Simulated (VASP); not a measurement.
Here is a VASP 6.6.1 calculation.

File INCAR:

```
PREC = Accurate ; ENCUT = 500
EDIFF = 1E-6 ; ISMEAR = 0
SIGMA = 0.1 ; LREAL = F
LASPH = T ; NELM = 120
ALGO = Normal ; ISIF = 2
LWAVE = F ; LCHARG = T
GGA = PE ; LELF = T
LVHAR = T ; NBANDS = 20
GGA_COMPAT = F
```

The input KPOINTS:

```
regular mesh
0
Gamma
  4 4 4
```

Contents of POSCAR:

```
AsS3
1.0
    4.3450338300      0.0000000000      0.0000000000
    0.0000000000      4.3450338300      0.0000000000
    0.0000000000      0.0000000000      4.3450338300
As S
1 3
Direct
    0.0000000000      0.0000000000      0.0000000000
    0.0000000000      0.5000000000      0.5000000000
    0.5000000000      0.0000000000      0.5000000000
    0.5000000000      0.5000000000      0.0000000000
```

Potentials or basis: VASP PAW PBE potentials, release 64 (As, S).

Run with:

```sh
$ cat potpaw_PBE.64/As/POTCAR potpaw_PBE.64/S/POTCAR > POTCAR
$ mpirun -np 1 vasp_std > vasp.out
```

(1) What does it give for the pressure?

(2) Estimate the band gap on the k mesh.

Answers

(1) -9.7 GPa.

(2) zero (an odd number of electrons rules out a gap without spin polarisation).

Caveat: the k points lie up to 0.36 Å⁻¹ apart, too coarse for converged energies and pressures of a metal; an odd number of electrons without spin polarisation forces a metal; a magnetic or distorted state may lie lower.

Timing: the PBE single point behind this (4 atoms in its input) took 20 s on one MPI rank of Intel Xeon 8481C. The host was shared with other jobs, which can slow a run.
